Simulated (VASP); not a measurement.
**Ge: single point with PBE**

Crystal: Ge.

```xyz
1
Lattice="-1.2672 1.2672 1.2672 1.2672 -1.2672 1.2672 1.2672 1.2672 -1.2672" Properties=species:S:1:pos:R:3 pbc="T T T"
Ge    0.0000    0.0000    0.0000
```

This isn't the form of Ge at room conditions, which is diamond.

| Quantity | Value |
| --- | --- |
| Program | VASP 6.6.1 |
| Task | single point |
| Functional | PBE |
| Potentials or basis | VASP PAW PBE potentials, release 64 (Ge_d) |
| Cutoff | 500 eV |
| k mesh | 21 × 21 × 21 |
| Occupations | fermi-dirac, width 0.1 eV |
| Spin | no spin polarisation |
| Dipole correction | no |
| Further INCAR settings | ALGO = Normal; EDIFF = 1e-06; NBANDS = 13 |

```yaml
Pressure: 396.1 GPa
Band_gap_on_the_k_mesh: zero (bands 7 and 8 overlap by 26.47 eV)
```

Levels at points of the mesh, in eV from the Fermi level:
```tsv
k point	band 3	band 4	band 5	band 6	band 7	band 8	band 9	band 10	band 11	band 12
(0.00, 0.00, 0.00)	-26.81	-26.07	-26.07	-23.79	21.01	21.01	21.01	22.56	22.56	22.56
```

Run time: 20 s on 1 thread of AMD EPYC 7R43 64-Core Processor (Zen 3) (shared host), peak memory 0.1 GiB.

Caveat: the cell stands under pressure.
